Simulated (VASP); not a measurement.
## Rb: single point with PBEsol

The system is Rb.

```
CELL_PARAMETERS angstrom
4.52568 0.00000 0.00000
0.00000 4.52568 0.00000
0.00000 0.00000 4.52568
ATOMIC_POSITIONS crystal
Rb 0.00000 0.00000 0.00000
```

This isn't the form of Rb at room conditions, which is bcc.

```json
{
  "Program": "VASP 6.6.1",
  "Task": "single point",
  "Functional": "PBEsol",
  "Potentials or basis": "VASP PAW PBE potentials, release 64 (Rb_sv)",
  "Cutoff": "500 eV",
  "k mesh": "6 × 6 × 6",
  "Occupations": "gaussian, width 0.1 eV",
  "Spin": "no spin polarisation"
}
```

| Property | Result |
| --- | --- |
| Pressure | 0.0 GPa |
| Band gap on the k mesh | zero (an odd number of electrons rules out a gap without spin polarisation) |

Levels at points of the mesh, in eV from the Fermi level:
```tsv
k point	band 1	band 2	band 3	band 4	band 5	band 6	band 7	band 8	band 9
(0.00, 0.00, 0.00)	-29.08	-13.10	-13.10	-13.10	-2.01	2.26	2.26	5.85	5.85
(0.50, 0.00, 0.00)	-29.07	-13.25	-13.09	-13.09	-0.22	0.27	2.86	4.10	4.10
(0.50, 0.50, 0.00)	-29.07	-13.23	-13.23	-13.08	0.73	1.66	2.13	2.13	4.59
(0.50, 0.50, 0.50)	-29.06	-13.21	-13.21	-13.21	1.75	1.75	1.75	3.65	4.23
```

Run time: 15 s on 1 thread of AMD EPYC (Zen 4), on a shared host, peak memory 0.17 GiB.

Caveat: the PAW data sets were made with another functional, which shifts forces and pressure a little.
